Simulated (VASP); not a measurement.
# Be2Co (Fmm2) in VASP: single point with PBE

Aim: the single point of Be2Co with PBE.

Everything below comes from runs of VASP 6.6.1. Logs are shortened: lines on timing, memory, paths and dates and some standing lists are left out, and cuts for length are marked.

### 1 The cell of the first run

It takes space group Fmm2 (No. 42, orthorhombic). The conventional cell has a = 2.677 Å, b = 3.839 Å, c = 10.665 Å, α = 90.00°, β = 90.00°, γ = 90.00°. Within 3.0 Å of Be (site symmetry mm2) lie 10 Be at 2.27 to 2.68 Å and 4 Co at 2.36 to 2.74 Å. Be (site symmetry mm2) has 4 Co at 2.05 to 2.47 Å and 10 Be at 2.27 to 2.68 Å within 2.7 Å. Co (site symmetry mm2) has 6 Be at 2.05 to 2.47 Å and 6 Co at 2.34 to 2.68 Å within 2.7 Å.

### 2 Single point, PBE, collinear spin, ferromagnetic start

Input file INCAR:

```
SYSTEM = Be2Co
  PREC = Accurate
  ENCUT = 520
  EDIFF = 1E-6
  ISMEAR = 0
  SIGMA = 0.1
  LREAL = .False.
  LASPH = .True.
  NELM = 150
  ALGO = Fast
  ISIF = 2
  LWAVE = .False.
  LCHARG = .True.
  ISPIN = 2
  MAGMOM = 0 0 1.19
  LORBIT = 11
  LMAXMIX = 4
  GGA = PE
  LELF = .True.
  LVHAR = .True.
  NELECT = 12.75
  NBANDS = 18
```

Input file KPOINTS:

```
Automatic mesh
0
Gamma
  6 6 6
  0 0 0
```

Input file POSCAR:

```
Be2Co
1.0
    0.0000000000      1.9194920000      5.3325430000
    1.3384940000      0.0000000000      5.3325430000
    1.3384940000      1.9194920000      0.0000000000
Be Co
2 1
Direct
    0.3360580000      0.3360580000      0.6639420000
    0.6639420000      0.6639420000      0.3360580000
    0.0187527789      0.0187527789     -0.0187527789
```

Potentials or basis: VASP PAW PBE potentials, release 64 (Be, Co).

Launch:

```console
cat potpaw_PBE.64/Be/POTCAR potpaw_PBE.64/Co/POTCAR > POTCAR
mpirun -np 1 vasp_std > vasp.out
```

OUTCAR:

```text
SYSTEM = Be2Co
   PREC = Accurate
   ENCUT = 520
   EDIFF = 1E-6
   ISMEAR = 0
   LREAL = .False.
   LASPH = .True.
   NELM = 150
   ISIF = 2
   ISPIN = 2
   LORBIT = 11
   GGA = PE
   NELECT = 12.75

 ion  position               nearest neighbor table
   1  0.336  0.336  0.664-   2 2.27   2 2.27   3 2.36   3 2.36   3 2.74   3 2.74
   2  0.664  0.664  0.336-   3 2.05   3 2.05   1 2.27   1 2.27   3 2.47   3 2.47
   3  0.019  0.019  0.981-   2 2.05   2 2.05   1 2.36   1 2.36   2 2.47   2 2.47   1 2.74   1 2.74

  LATTYP: Found a face centered orthorhombic cell.
 ALAT       =     2.6769880000
 B/A-ratio  =     1.4340684381
 C/A-ratio  =     3.9839872274

  Lattice vectors:

 A1 = (   0.0000000000,   1.9194920000,   5.3325430000)
 A2 = (   1.3384940000,   0.0000000000,   5.3325430000)
 A3 = (   1.3384940000,   1.9194920000,   0.0000000000)

Analysis of symmetry for initial positions (statically):
=====================================================================
 Subroutine PRICEL returns:
 Original cell was already a primitive cell.

 Routine SETGRP: Setting up the symmetry group for a
 face centered orthorhombic supercell.

 Subroutine GETGRP returns: Found  4 space group operations
 (whereof  4 operations were pure point group operations)
 out of a pool of  8 trial point group operations.

The static configuration has the point symmetry C_2v.

Analysis of symmetry for dynamics (positions and initial velocities):
=====================================================================
 Subroutine PRICEL returns:
 Original cell was already a primitive cell.

 Routine SETGRP: Setting up the symmetry group for a
 face centered orthorhombic supercell.

 Subroutine GETGRP returns: Found  4 space group operations
 (whereof  4 operations were pure point group operations)
 out of a pool of  8 trial point group operations.

The dynamic configuration has the point symmetry C_2v.

Analysis of structural, dynamic, and magnetic symmetry:
=====================================================================
 Subroutine PRICEL returns:
 Original cell was already a primitive cell.

 Routine SETGRP: Setting up the symmetry group for a
 face centered orthorhombic supercell.

 Subroutine GETGRP returns: Found  4 space group operations
 (whereof  4 operations were pure point group operations)
 out of a pool of  8 trial point group operations.

The overall configuration has the point symmetry C_2v.

 Subroutine INISYM returns: Found  4 space group operations
 (whereof  4 operations are pure point group operations),
 and found     1 'primitive' translations

----------------------------------------------------------------------------------------

                                     Primitive cell

  volume of cell :      27.4010

  direct lattice vectors                    reciprocal lattice vectors
     0.000000000  1.919492000  5.332543000    -0.373554159  0.260485587  0.093763895
     1.338494000  0.000000000  5.332543000     0.373554159 -0.260485587  0.093763895
     1.338494000  1.919492000  0.000000000     0.373554159  0.260485587 -0.093763895

  length of vectors
     5.667491895  5.497961535  2.340088829     0.464959265  0.464959265  0.464959265

  position of ions in fractional coordinates (direct lattice)
     0.336058000  0.336058000  0.663942000
     0.663942000  0.663942000  0.336058000
     0.018752779  0.018752779  0.981247221

  ion indices of the primitive-cell ions
   primitive index   ion index
                 1           1
                 2           2
                 3           3

----------------------------------------------------------------------------------------

 KPOINTS: Automatic mesh

Automatic generation of k-mesh.
 Grid dimensions read from file:
 generate k-points for:    6    6    6

 Generating k-lattice:

  Cartesian coordinates                     Fractional coordinates (reciprocal lattice)
    -0.062259026  0.043414264  0.015627316     0.166666667  0.000000000  0.000000000
     0.062259026 -0.043414264  0.015627316    -0.000000000  0.166666667 -0.000000000
     0.062259026  0.043414264 -0.015627316     0.000000000  0.000000000  0.166666667

  Length of vectors
     0.077493211  0.077493211  0.077493211

  Shift w.r.t. Gamma in fractional coordinates (k-lattice)
     0.000000000  0.000000000  0.000000000

 Subroutine IBZKPT returns following result:
 ===========================================

 Found     46 irreducible k-points:

 Following reciprocal coordinates:
            Coordinates               Weight
  0.000000  0.000000  0.000000      1.000000
  0.166667  0.000000  0.000000      8.000000
  0.333333  0.000000  0.000000      8.000000
  0.500000  0.000000  0.000000      4.000000
  0.166667  0.166667  0.000000      2.000000
  0.333333  0.166667  0.000000      8.000000
[... 16 lines left out ...]
 -0.166667  0.166667  0.166667      8.000000
  0.500000  0.333333  0.166667      4.000000
 [... further k-points ...]
   k-points           NKPTS =     46   k-points in BZ     NKDIM =     46   number of bands    NBANDS=     18
   number of dos      NEDOS =    301   number of ions     NIONS =      3
   total plane-waves  NPLWV =  31752
   dimension x,y,z NGX =    42 NGY =   42 NGZ =   18
   dimension x,y,z NGXF=    84 NGYF=   84 NGZF=   36
   ions per type =               2   1
   NGX,Y,Z   is equivalent  to a cutoff of  12.32, 12.70, 12.79 a.u.
   NGXF,Y,Z  is equivalent  to a cutoff of  24.64, 25.40, 25.58 a.u.
 SYSTEM =  Be2Co
   PREC   = accura    normal or accurate (medium, high low for compatibility)
   ISTART =      0    job   : 0-new  1-cont  2-samecut
   ICHARG =      2    charge: 1-file 2-atom 10-const
   ISPIN  =      2    spin polarized calculation?
   LNONCOLLINEAR =      F non collinear calculations
   LSORBIT =      F    spin-orbit coupling
   LASPH  =      T    aspherical Exc in radial PAW
   ENCUT  =  520.0 eV  38.22 Ry    6.18 a.u.  10.54 10.22  4.35*2*pi/ulx,y,z
   NELM   =    150;   NELMIN=  2; NELMDL= -5     # of ELM steps
   EDIFF  = 0.1E-05   stopping-criterion for ELM
   LREAL  =      F    real-space projection
   EDIFFG = 0.1E-04   stopping-criterion for IOM
   NSW    =      0    number of steps for IOM
   IBRION =     -1    ionic relax: 0-MD 1-quasi-New 2-CG
   NFREE  =      0    steps in history (QN), initial steepest desc. (CG)
   ISIF   =      2    stress and relaxation
   ISYM   =      2    0-nonsym 1-usesym 2-fastsym
   POTIM  = 0.5000    time-step for ionic-motion
   TEBEG  =    0.0;   TEEND  =   0.0 temperature during run
   PSTRESS=    0.0 pullay stress
   NELECT =      12.7500    total number of electrons
   NUPDOWN=      -1.0000    fix difference up-down
   EMIN   =  10.00;   EMAX   =-10.00  energy-range for DOS
   EFERMI =   0.00;   METHOD = LEGACY
   ISMEAR =     0;   SIGMA  =   0.10  broadening in eV -4-tet -1-fermi 0-gaus
   EFERMI_NEDOS =   21; number of points for ismear=-14 and -15
   IALGO  =     68    algorithm
   IMIX   =      4    mixing-type and parameters
     AMIX     =   0.40;   BMIX     =  1.00
     AMIX_MAG =   1.60;   BMIX_MAG =  1.00
  volume/ion in A,a.u.               =       9.13        61.64
  Fermi-wavevector in a.u.,A,eV,Ry     =   1.268594  2.397294 21.896261  1.609330
  Thomas-Fermi vector in A             =   2.401680
   LORBIT       =     11    0 simple, 1 ext, 2 COOP (PROOUT), +10 PAW based schemes
   GGA     = PE    functional components
   LHFCALC =     F    Hartree Fock is set to
   AEXX    =    0.0000 exact exchange contribution
   IVDW    =     0    specifies the selected vdW correction
   LEPSILON=     F    determine dielectric tensor
   LRPA    =     F    only Hartree local field effects (RPA)
 spin polarized calculation
 RMM-DIIS sequential band-by-band and
 Gauss-broadening in eV      SIGMA  =   0.10
  energy-cutoff  :      520.00
  volume of cell :       27.40
 maximum number of plane-waves:       747
   NGX = 21   NGY = 21   NGZ =  9

 number of electron      12.7500001 magnetization       0.9994575

 Free energy of the ion-electron system (eV)
  ---------------------------------------------------
  ext. energy  EPLUGINS =         0.00000000
  ---------------------------------------------------
  free energy    TOTEN  =       -16.37146672 eV

  energy without entropy =      -16.36151664  energy(sigma->0) =      -16.36649168

 E-fermi :   7.6809     XC(G=0): -11.4793

 val. band max:        7.6457004510   @ k =   0.0000   0.0000   0.0000
 cond. band min:       7.6836973397   @ k =   0.1667   0.0000   0.0000
 fundamental gap:      0.0379968887
 Fermi energy:         7.6808767237

 spin component 1

 k-point     1 :       0.0000    0.0000    0.0000
  band No.  band energies     occupation
      1      -2.0611      1.00000
      2       1.5672      1.00000
      3       2.7897      1.00000
      4       4.5077      1.00000
      5       5.2579      1.00000
      6       6.1983      1.00000
[... 10 lines left out ...]
     17      31.1211      0.00000
     18      32.0146      0.00000
[... 463 lines left out ...]
 k-point    24 :       0.5000    0.3333    0.1667
  band No.  band energies     occupation
      1      -0.6526      1.00000
      2       0.8632      1.00000
      3       4.2690      1.00000
      4       5.1852      1.00000
      5       5.4872      1.00000
      6       5.6130      1.00000
[... 10 lines left out ...]
     17      29.4816      0.00000
     18      29.9841      0.00000

 [... further k-points ...]

 spin component 2

 k-point     1 :       0.0000    0.0000    0.0000
  band No.  band energies     occupation
      1      -2.0702      1.00000
      2       1.6964      1.00000
      3       2.7184      1.00000
      4       5.4252      1.00000
      5       5.8889      1.00000
      6       7.3836      0.99999
[... 10 lines left out ...]
     17      31.1282      0.00000
     18      32.0756      0.00000
[... 463 lines left out ...]
 k-point    24 :       0.5000    0.3333    0.1667
  band No.  band energies     occupation
      1      -0.6599      1.00000
      2       0.8804      1.00000
      3       4.8448      1.00000
      4       6.1274      1.00000
      5       6.2223      1.00000
      6       6.8653      1.00000
[... 10 lines left out ...]
     17      29.6573      0.00000
     18      30.0875      0.00000

 [... further k-points ...]
[... 5 lines left out ...]
  --------------------------------------------------------------------------------------
  -------------------------------------------------------------------------------------
  Total       -1.7844005     -3.2588310     -1.6867790      0.0000000      0.0000000      0.0000000
  in kB     -104.3363919   -190.5484099    -98.6283252      0.0000000      0.0000000      0.0000000
  external PRESSURE =    -131.1710423 kB  Pullay stress =       0.0000000 kB

 VOLUME and BASIS-vectors are now :
 -----------------------------------------------------------------------------
  energy-cutoff  :      520.00
  volume of cell :       27.40
      direct lattice vectors                 reciprocal lattice vectors
     0.000000000  1.919492000  5.332543000    -0.373554159  0.260485587  0.093763895
     1.338494000  0.000000000  5.332543000     0.373554159 -0.260485587  0.093763895
     1.338494000  1.919492000  0.000000000     0.373554159  0.260485587 -0.093763895

 POSITION                                       TOTAL-FORCE (eV/Angst)
 -----------------------------------------------------------------------------------
      1.33849      1.91949      3.58409         0.000000      0.000000      0.632694
      1.33849      1.91949      7.08100         0.000000      0.000000      1.396346
      1.33849      1.91949      0.20000         0.000000      0.000000     -2.029040
 -----------------------------------------------------------------------------------
    total drift:                               -0.000017     -0.000010     -0.000190

  FREE ENERGIE OF THE ION-ELECTRON SYSTEM (eV)
  ---------------------------------------------------
  free  energy   TOTEN  =       -16.3714667180 eV

  energy  without entropy=      -16.3615166368  energy(sigma->0) =      -16.36649168

 total charge

# of ion       s       p       d       tot
------------------------------------------
    1        0.379   0.566   0.000   0.946
    2        0.431   0.686   0.000   1.118
    3        0.516   0.601   7.337   8.454
--------------------------------------------------
tot          1.327   1.853   7.337  10.517

 magnetization (x)

# of ion       s       p       d       tot
------------------------------------------
    1       -0.001  -0.011   0.000  -0.013
    2       -0.006  -0.024   0.000  -0.030
    3        0.004  -0.014   1.067   1.056
--------------------------------------------------
tot         -0.003  -0.050   1.067   1.013
```

It took 70 s on 1 thread of Intel Xeon Platinum 8488C (Sapphire Rapids), shared host; peak memory 0.22 GiB.

Results:

```
Free energy                                           : -16.3715 eV
Largest force                                         : 2.029 eV/Å
Net moment                                            : 1.00 μB per cell
Site moments                                          : Be -0.01, -0.03; Co +1.06 μB
Valence electrons inside the program's atomic spheres : Be 0.95, 1.12; Co 8.45
```

Forces on the atoms (eV/Å):
```
Be   0.000  0.000  0.633
Be   0.000  0.000  1.396
Co   0.000  0.000 -2.029
```

Caveat: the k points lie up to 0.49 Å⁻¹ apart; the cell carries a net charge on a neutralising background, which shifts energy and pressure; the cell is charged against a uniform background, so pressure and absolute levels hang on convention; forces of over 1 eV/Å act on the atoms, so gaps and moduli don't describe the material at rest.
